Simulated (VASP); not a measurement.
# TiB2 (P6/mmm) in VASP: further runs

Aim: see how the results for TiB2 move with the level of theory and the settings. Levels: PBEsol, r2SCAN. Tasks: vibrations by perturbation theory, elastic constants, single point, phonons.

Everything below comes from runs of VASP 6.6.1. Logs are shortened: lines on timing, memory, paths and dates and some standing lists are left out, and cuts for length are marked.

## Step 1: The cell of the first run

The structure is hexagonal, space group P6/mmm (No. 191). The conventional cell has a = 3.029 Å, b = 3.029 Å, c = 3.228 Å, α = 90.00°, β = 90.00°, γ = 120.00°. Within 3.1 Å of Ti (site symmetry 6/mmm) lie 12 B at 2.38 Å and 6 Ti at 3.03 Å. B (site symmetry -6m2) has 3 B at 1.75 Å and 6 Ti at 2.38 Å within 2.4 Å.

## Step 2: Vibrations by perturbation theory, PBEsol

File INCAR:

```
PREC = Accurate ; ENCUT = 520
EDIFF = 1E-8 ; ISMEAR = -1
SIGMA = 0.05 ; LREAL = False
LASPH = True ; NELM = 100
ALGO = Normal ; ISIF = 2
LWAVE = False ; LCHARG = False
GGA = PS ; NBANDS = 16
IBRION = 8 ; NSW = 1
```

File KPOINTS:

```
Automatic mesh
0
Gamma
  10 10 8
```

File POSCAR:

```
TiB2
1.0
    3.0292000000      0.0000000000      0.0000000000
   -1.5146000000      2.6233641531      0.0000000000
    0.0000000000      0.0000000000      3.2284000000
Ti B
1 2
Direct
    0.0000000000      0.0000000000      0.0000000000
    0.6666666667      0.3333333333      0.5000000000
    0.3333333333      0.6666666667      0.5000000000
```

Potentials or basis: VASP PAW PBE potentials, release 64 (Ti_sv, B).

Started as:

```sh
> cat potpaw_PBE.64/Ti_sv/POTCAR potpaw_PBE.64/B/POTCAR > POTCAR
> mpirun -np 1 vasp_std > vasp.out
```

OUTCAR:

```text
PREC = Accurate
   ENCUT = 520
   EDIFF = 1E-8
   ISMEAR = -1
   LREAL = False
   LASPH = True
   NELM = 100
   ISIF = 2
   GGA = PS
   IBRION = 8
   NSW = 1

 ion  position               nearest neighbor table
   1  0.000  0.000  0.000-   2 2.38   3 2.38   2 2.38   3 2.38   3 2.38   3 2.38   2 2.38   2 2.38
                             2 2.38   2 2.38   3 2.38   3 2.38
   2  0.667  0.333  0.500-   3 1.75   3 1.75   3 1.75   1 2.38   1 2.38   1 2.38   1 2.38   1 2.38
                             1 2.38
   3  0.333  0.667  0.500-   2 1.75   2 1.75   2 1.75   1 2.38   1 2.38   1 2.38   1 2.38   1 2.38
                             1 2.38

  LATTYP: Found a hexagonal cell.
 ALAT       =     3.0292000000
 C/A-ratio  =     1.0657599366

  Lattice vectors:

 A1 = (   3.0292000000,   0.0000000000,   0.0000000000)
 A2 = (  -1.5146000000,   2.6233641531,   0.0000000000)
 A3 = (   0.0000000000,   0.0000000000,   3.2284000000)

Analysis of symmetry for initial positions (statically):
=====================================================================
 Subroutine PRICEL returns:
 Original cell was already a primitive cell.

 Routine SETGRP: Setting up the symmetry group for a
 hexagonal supercell.

 Subroutine GETGRP returns: Found 24 space group operations
 (whereof 24 operations were pure point group operations)
 out of a pool of 24 trial point group operations.

The static configuration has the point symmetry D_6h.

Analysis of symmetry for dynamics (positions and initial velocities):
=====================================================================
 Subroutine PRICEL returns:
 Original cell was already a primitive cell.

 Routine SETGRP: Setting up the symmetry group for a
 hexagonal supercell.

 Subroutine GETGRP returns: Found 24 space group operations
 (whereof 24 operations were pure point group operations)
 out of a pool of 24 trial point group operations.

The dynamic configuration has the point symmetry D_6h.

 Subroutine INISYM returns: Found 24 space group operations
 (whereof 24 operations are pure point group operations),
 and found     1 'primitive' translations

----------------------------------------------------------------------------------------

                                     Primitive cell

  volume of cell :      25.6551

  direct lattice vectors                    reciprocal lattice vectors
     3.029200000  0.000000000  0.000000000     0.330120164  0.190594965  0.000000000
    -1.514600000  2.623364153  0.000000000     0.000000000  0.381189931  0.000000000
     0.000000000  0.000000000  3.228400000     0.000000000  0.000000000  0.309750960

  length of vectors
     3.029200000  3.029200000  3.228400000     0.381189931  0.381189931  0.309750960

  position of ions in fractional coordinates (direct lattice)
     0.000000000  0.000000000  0.000000000
     0.666666667  0.333333333  0.500000000
     0.333333333  0.666666667  0.500000000

  ion indices of the primitive-cell ions
   primitive index   ion index
                 1           1
                 2           2
                 3           3

----------------------------------------------------------------------------------------

 KPOINTS: Automatic mesh

Automatic generation of k-mesh.
 Grid dimensions read from file:
[... 101 lines left out ...]
   NGX = 11   NGY = 11   NGZ = 13

--------------------------------------- Ionic step        1  -------------------------------------------

 number of electron      18.0000002 magnetization

 Free energy of the ion-electron system (eV)
  ---------------------------------------------------
  ext. energy  EPLUGINS =         0.00000000
  ---------------------------------------------------
  free energy    TOTEN  =       -25.77830970 eV

  energy without entropy =      -25.77199887  energy(sigma->0) =      -25.77515429

 E-fermi :   9.8386     XC(G=0): -12.8718

 val. band max:        9.8123235249   @ k =   0.2000   0.2000   0.1250
 cond. band min:       9.8400589867   @ k =   0.3000   0.2000   0.0000
 fundamental gap:      0.0277354619
 Fermi energy:         9.8385677628

 k-point     1 :       0.0000    0.0000    0.0000
  band No.  band energies     occupation
      1     -46.7957      2.00000
      2     -23.2493      2.00000
      3     -22.9372      2.00000
      4     -22.9372      2.00000
      5      -3.5608      2.00000
      6       7.3136      2.00000
[... 433 lines left out ...]
      3     -23.2050      2.00000
      4     -23.0515      2.00000
      5       0.1150      2.00000
      6       1.5525      2.00000
[... 8 lines left out ...]
     15      18.5357      0.00000
     16      19.4317      0.00000

 [... further k-points ...]

------------------------ aborting loop because EDIFF is reached ----------------------------------------

  FORCE on cell =-STRESS in cart. coord.  units (eV):
  Direction    XX          YY          ZZ          XY          YZ          ZX
  --------------------------------------------------------------------------------------
  -------------------------------------------------------------------------------------
  Total       -0.6313570     -0.6313570     -1.0007945      0.0000000      0.0000000      0.0000000
  in kB      -39.4286307    -39.4286307    -62.5002317      0.0000000      0.0000000      0.0000000
  external PRESSURE =     -47.1191644 kB  Pullay stress =       0.0000000 kB

 VOLUME and BASIS-vectors are now :
 -----------------------------------------------------------------------------
  energy-cutoff  :      520.00
  volume of cell :       25.66
      direct lattice vectors                 reciprocal lattice vectors
     3.029200000  0.000000000  0.000000000     0.330120164  0.190594965  0.000000000
    -1.514600000  2.623364153  0.000000000     0.000000000  0.381189931  0.000000000
     0.000000000  0.000000000  3.228400000     0.000000000  0.000000000  0.309750960

 POSITION                                       TOTAL-FORCE (eV/Angst)
 -----------------------------------------------------------------------------------
      0.00000      0.00000      0.00000         0.000000      0.000000     -0.000000
      1.51460      0.87445      1.61420        -0.000000     -0.000000     -0.000000
     -0.00000      1.74891      1.61420         0.000000      0.000000      0.000000
 -----------------------------------------------------------------------------------
    total drift:                               -0.000000      0.000000      0.000000

  FREE ENERGIE OF THE ION-ELECTRON SYSTEM (eV)
  ---------------------------------------------------
  free  energy   TOTEN  =       -25.7783097007 eV

  energy  without entropy=      -25.7719988726  energy(sigma->0) =      -25.77515429

[... ionic steps 2 to 3 ...]

--------------------------------------- Ionic step        4  -------------------------------------------

------------------------ aborting loop because EDIFF is reached ----------------------------------------
[... 11 lines left out ...]
[... ionic steps 8 to 8 ...]

--------------------------------------- Ionic step        9  -------------------------------------------

 Free energy of the ion-electron system (eV)
  ---------------------------------------------------
  ---------------------------------------------------
  free energy    TOTEN  =        -0.04471861 eV

  energy without entropy =       -0.04471861

------------------------ aborting loop because EDIFF is reached ----------------------------------------

 INTERNAL STRAIN TENSOR  FOR ION    2  DIRECTION 3   (eV/Angst):
 -----------------------------------------------------------------------------
    -0.00550 -0.00000  0.00000
    -0.00000 -0.00550 -0.00000
     0.00000  0.00000  0.00725

 INTERNAL STRAIN TENSOR FOR ION    3 for displacements in x,y,z  (eV/Angst):
          X           Y           Z          XY          YZ          ZX
  --------------------------------------------------------------------------------
  x     0.00000    -0.00000     0.00000    -3.95711     0.00000     0.00000
  y    -3.95711     3.95711     0.00000     0.00000     0.00000     0.00000
  z     0.00000     0.00000     0.00000     0.00000     0.00000     0.00000

 SECOND DERIVATIVES (NOT SYMMETRIZED)
 ------------------------------------
               1X          1Y          1Z          2X          2Y          2Z          3X          3Y          3Z
  1X   -14.205059    0.000000    0.000000    7.102530    0.000000    0.000000    7.102530    0.000000    0.000000
  1Y     0.000000  -14.205059    0.000000    0.000000    7.102530    0.000000    0.000000    7.102530    0.000000
  1Z     0.000000    0.000000  -14.049818    0.000000    0.000000    7.024909    0.000000    0.000000    7.024909
  2X     7.093062    0.000000    0.000000  -18.975619    0.000000    0.000000   11.882557    0.000000    0.000000
  2Y    -0.000000    7.093062    0.000000    0.000000  -18.975619    0.000000    0.000000   11.882557    0.000000
  2Z     0.000000   -0.000000    7.005210    0.000000   -0.000000   -8.974686    0.000000   -0.000000    1.969476
  3X     7.093062    0.000000    0.000000   11.882557    0.000000    0.000000  -18.975619    0.000000    0.000000
  3Y    -0.000000    7.093062    0.000000    0.000000   11.882557    0.000000    0.000000  -18.975619    0.000000
  3Z     0.000000   -0.000000    7.005210    0.000000   -0.000000    1.969476    0.000000   -0.000000   -8.974686

 Eigenvectors and eigenvalues of the dynamical matrix
 ----------------------------------------------------

   1 f  =   26.412099 THz   165.952112 2PiTHz  881.012789 cm-1   109.231615 meV
             X         Y         Z           dx          dy          dz
      0.000000  0.000000  0.000000    -0.000000    0.000000    0.000000
      1.514600  0.874455  1.614200    -0.707107    0.000004   -0.000000
     -0.000000  1.748909  1.614200     0.707107   -0.000004    0.000000
[... 43 lines left out ...]
   9 f/i=    0.009865 THz     0.061981 2PiTHz    0.329046 cm-1     0.040796 meV
             X         Y         Z           dx          dy          dz
      0.000000  0.000000  0.000000     0.000000    0.000000   -0.829638
      1.514600  0.874455  1.614200     0.000000    0.000000   -0.394779
     -0.000000  1.748909  1.614200     0.000000    0.000000   -0.394779

--------------------------------------------------------------------------------------------------------

 ELASTIC MODULI CONTR FROM IONIC RELAXATION (kBar)
 Direction    XX          YY          ZZ          XY          YZ          ZX
 --------------------------------------------------------------------------------
 XX         -63.3800     63.3800      0.0000      0.0000      0.0000      0.0000
 YY          63.3800    -63.3800     -0.0000     -0.0000      0.0000      0.0000
 ZZ           0.0000     -0.0000     -0.0000     -0.0000      0.0000      0.0000
 XY           0.0000     -0.0000     -0.0000    -63.3800      0.0000      0.0000
 YZ           0.0000      0.0000      0.0000      0.0000      0.0000      0.0000
 ZX           0.0000      0.0000      0.0000      0.0000      0.0000      0.0000
 --------------------------------------------------------------------------------
```

Wall time 8.2 min (1 thread of Intel Xeon Platinum 8259CL at 2.50GHz (Skylake/Cascade Lake), shared host); peak memory 0.34 GiB.

What came out:

* Highest phonon frequency at Γ: 881 cm⁻¹

Phonon frequencies in cm⁻¹ (negative: imaginary):
```tsv
q point	frequencies
(0.000, 0.000, 0.000)	0 0 0 506 509 509 525 881 881
```

Caveat: the cell stands under pressure or tension, which shifts response properties; the PAW data sets were made with another functional, which shifts forces and pressure a little.

## Step 3: Elastic constants, PBEsol

File INCAR:

```
PREC = Accurate
ENCUT = 600
EDIFF = 1E-8
ISMEAR = -1
SIGMA = 0.05
LREAL = False
LASPH = True
NELM = 100
ALGO = Normal
ISIF = 3
LWAVE = False
LCHARG = True
GGA = PS
NBANDS = 16
IBRION = 6
NFREE = 2
POTIM = 0.015
NSW = 1
```

File KPOINTS:

```
regular mesh
0
Gamma
  8 8 6
```

POSCAR is that of step 2.

Potentials or basis: VASP PAW PBE potentials, release 64 (Ti_sv, B).

Started as:

```sh
> cat potpaw_PBE.64/Ti_sv/POTCAR potpaw_PBE.64/B/POTCAR > POTCAR
> mpirun -np 1 vasp_std > vasp.out
```

It took 11 min on 1 thread of Intel Xeon Platinum 8259CL at 2.50GHz (Skylake/Cascade Lake), shared host; peak memory 0.25 GiB.

Results (log left out):

```
Voigt bulk modulus            : 248 GPa
Highest phonon frequency at Γ : 903 cm⁻¹
```

Phonon frequencies in cm⁻¹ (negative: imaginary):
| q point | frequencies |
| --- | --- |
| (0.000, 0.000, 0.000) | 0 0 0 502 513 513 555 903 903 |

Elastic tensor in Voigt notation (GPa, in the Cartesian axes of the cell as first typed):
```
657  58  87   0   0   0
 58 657  87   0   0   0
 87  87 454   0   0   0
  0   0   0 257   0   0
  0   0   0   0 257   0
  0   0   0   0   0 300
```

Clamped-ion elastic tensor (GPa):
```
662  53  87   0   0   0
 53 662  87   0   0   0
 87  87 454   0   0   0
  0   0   0 257   0   0
  0   0   0   0 257   0
  0   0   0   0   0 304
```

Note on the elastic constants: the pressures along x, y and z are −3.8, −3.8 and −6.9 GPa, from the first "in kB" line of OUTCAR. That line isn't among those quoted here. With IBRION = 6, VASP's tables follow a convention in which the nine constants of the upper-left block (C11, C12, …, C33) lack the cell's pressure, while stability, moduli and sound speeds follow from the slopes of stress against strain, which include it. So each of those nine had the mean of the pressures along its two axes added, and the others, such as C44, are unchanged. For a stress that isn't hydrostatic this is approximate, and the constants may still be off by about 3.2 GPa. That makes C11 657 GPa in place of 661, and the Voigt bulk modulus 248 GPa in place of 253.

Caveat: the cell is under stress, which shifts elastic constants; the PAW data sets were made with another functional, which shifts forces and pressure a little.

## Step 4: Single point, PBEsol

POSCAR is that of step 3.

File INCAR.step1:

```
ALGO = Normal
EDIFF = 1E-6
ENCUT = 520
GGA = PS
ISIF = 2
ISMEAR = -1
LASPH = T
LCHARG = T
LMAXMIX = 4
LREAL = F
LWAVE = F
NBANDS = 16
NELM = 60
PREC = Accurate
SIGMA = 0.05
```

File KPOINTS.step1:

```
k-points
0
Gamma
  10 10 8
```

File INCAR.step2:

```
ALGO = Normal
EDIFF = 1E-6
ENCUT = 520
GGA = PS
ICHARG = 11
ISIF = 2
ISMEAR = -5
LASPH = T
LCHARG = F
LMAXMIX = 4
LORBIT = 11
LREAL = F
LWAVE = F
NBANDS = 16
NEDOS = 2001
NELM = 60
PREC = Accurate
SIGMA = 0.05
```

File KPOINTS.step2:

```
k-points
0
Gamma
  15 15 12
```

Potentials or basis: VASP PAW PBE potentials, release 64 (Ti_sv, B).

Started as:

```sh
> cat potpaw_PBE.64/Ti_sv/POTCAR potpaw_PBE.64/B/POTCAR > POTCAR
> cp INCAR.step1 INCAR
> cp KPOINTS.step1 KPOINTS
> mpirun -np 1 vasp_std > vasp.out
> cp INCAR.step2 INCAR
> cp KPOINTS.step2 KPOINTS
> mpirun -np 1 vasp_std > vasp.out
```

OUTCAR:

```text
EDIFF = 1E-6
   ENCUT = 520
   GGA = PS
   ICHARG = 11
   ISIF = 2
   ISMEAR = -5
   LASPH = T
   LORBIT = 11
   LREAL = F
   NELM = 60
   PREC = Accurate

 ion  position               nearest neighbor table
   1  0.000  0.000  0.000-   2 2.38   3 2.38   2 2.38   3 2.38   3 2.38   3 2.38   2 2.38   2 2.38
                             2 2.38   2 2.38   3 2.38   3 2.38
   2  0.667  0.333  0.500-   3 1.75   3 1.75   3 1.75   1 2.38   1 2.38   1 2.38   1 2.38   1 2.38
                             1 2.38
   3  0.333  0.667  0.500-   2 1.75   2 1.75   2 1.75   1 2.38   1 2.38   1 2.38   1 2.38   1 2.38
                             1 2.38

  LATTYP: Found a hexagonal cell.
 ALAT       =     3.0292000000
 C/A-ratio  =     1.0657599366

  Lattice vectors:

 A1 = (   3.0292000000,   0.0000000000,   0.0000000000)
 A2 = (  -1.5146000000,   2.6233641531,   0.0000000000)
 A3 = (   0.0000000000,   0.0000000000,   3.2284000000)

Analysis of symmetry for initial positions (statically):
=====================================================================
 Subroutine PRICEL returns:
 Original cell was already a primitive cell.

 Routine SETGRP: Setting up the symmetry group for a
 hexagonal supercell.
[... 619 lines left out ...]
      3     -23.1732      2.00000
      4     -23.1233      2.00000
      5       1.0518      2.00000
      6       1.1295      2.00000
[... 8 lines left out ...]
     15      18.6756      0.00000
     16      19.8754      0.00000

 [... further k-points ...]

------------------------ aborting loop because EDIFF is reached ----------------------------------------

  FORCE on cell =-STRESS in cart. coord.  units (eV):
  Direction    XX          YY          ZZ          XY          YZ          ZX
  --------------------------------------------------------------------------------------
  -------------------------------------------------------------------------------------
  Total       -0.5642223     -0.5642223     -1.0094663      0.0000000     -0.0000000      0.0000000
  in kB      -35.2360294    -35.2360294    -63.0417905      0.0000000     -0.0000000      0.0000000
  external PRESSURE =     -44.5046165 kB  Pullay stress =       0.0000000 kB

 VOLUME and BASIS-vectors are now :
 -----------------------------------------------------------------------------
  energy-cutoff  :      520.00
  volume of cell :       25.66
      direct lattice vectors                 reciprocal lattice vectors
     3.029200000  0.000000000  0.000000000     0.330120164  0.190594965  0.000000000
    -1.514600000  2.623364153  0.000000000     0.000000000  0.381189931  0.000000000
     0.000000000  0.000000000  3.228400000     0.000000000  0.000000000  0.309750960

 POSITION                                       TOTAL-FORCE (eV/Angst)
 -----------------------------------------------------------------------------------
      0.00000      0.00000      0.00000         0.000000      0.000000      0.000000
      1.51460      0.87445      1.61420         0.000000      0.000000      0.000000
     -0.00000      1.74891      1.61420        -0.000000     -0.000000      0.000000
 -----------------------------------------------------------------------------------
    total drift:                               -0.000000      0.000000     -0.000000

  FREE ENERGIE OF THE ION-ELECTRON SYSTEM (eV)
  ---------------------------------------------------
  free  energy   TOTEN  =       -25.7824774888 eV

  energy  without entropy=      -25.7824774888  energy(sigma->0) =      -25.78247749

 total charge

# of ion       s       p       d       tot
------------------------------------------
    1        2.178   6.212   2.047  10.437
    2        0.683   1.318   0.000   2.001
    3        0.683   1.318   0.000   2.001
--------------------------------------------------
tot          3.545   8.849   2.047  14.440
```

OSZICAR.step1:

```text
N       E                     dE             d eps       ncg     rms          rms(c)
DAV:   1     0.122481917704E+03    0.12248E+03   -0.89488E+03  2240   0.127E+03
DAV:   2    -0.235384722293E+02   -0.14602E+03   -0.14075E+03  2400   0.343E+02
DAV:   3    -0.306942574228E+02   -0.71558E+01   -0.70763E+01  3272   0.735E+01
DAV:   4    -0.308517808041E+02   -0.15752E+00   -0.15746E+00  2640   0.990E+00
DAV:   5    -0.308558323693E+02   -0.40516E-02   -0.40514E-02  3328   0.136E+00    0.170E+01
DAV:   6    -0.257932411019E+02    0.50626E+01   -0.20201E+01  3160   0.487E+01    0.383E+00
DAV:   7    -0.257803469988E+02    0.12894E-01   -0.99196E-01  2416   0.114E+01    0.344E+00
DAV:   8    -0.257823608344E+02   -0.20138E-02   -0.90815E-02  3616   0.254E+00    0.682E-01
DAV:   9    -0.257787830335E+02    0.35778E-02   -0.38982E-02  2800   0.247E+00    0.247E-01
DAV:  10    -0.257782899633E+02    0.49307E-03   -0.24005E-03  2704   0.595E-01    0.604E-02
DAV:  11    -0.257783405053E+02   -0.50542E-04   -0.54957E-04  3104   0.266E-01    0.577E-02
DAV:  12    -0.257783099271E+02    0.30578E-04   -0.13050E-04  2664   0.146E-01    0.137E-02
DAV:  13    -0.257783098490E+02    0.78081E-07   -0.44427E-06  2752   0.189E-02
   1 F= -.25778310E+02 E0= -.25775154E+02  d E =-.631184E-02
```

It took 52 s on 1 thread of Intel Xeon Platinum 8488C (Sapphire Rapids), shared host; peak memory 0.19 GiB.

What came out:

```yaml
Valence_electrons_inside_the_program's_atomic_spheres: Ti 10.44; B 2.00
```

Levels at points of the mesh, in eV from the Fermi level:
```tsv
k point	band 5	band 6	band 7	band 8	band 9	band 10	band 11	band 12	band 13	band 14
(0.00, 0.00, 0.00)	-13.56	-2.68	-2.68	-2.39	-2.24	1.81	1.81	3.59	3.59	5.68
(0.00, 0.00, 0.50)	-11.61	-7.71	-0.61	-0.61	-0.28	-0.28	0.34	0.34	1.55	6.49
```

Caveat: the PAW data sets were made with another functional, which shifts forces and pressure a little; tetrahedron occupations give inexact forces and stress in metals.

(Part 1 of 2 ends here.)
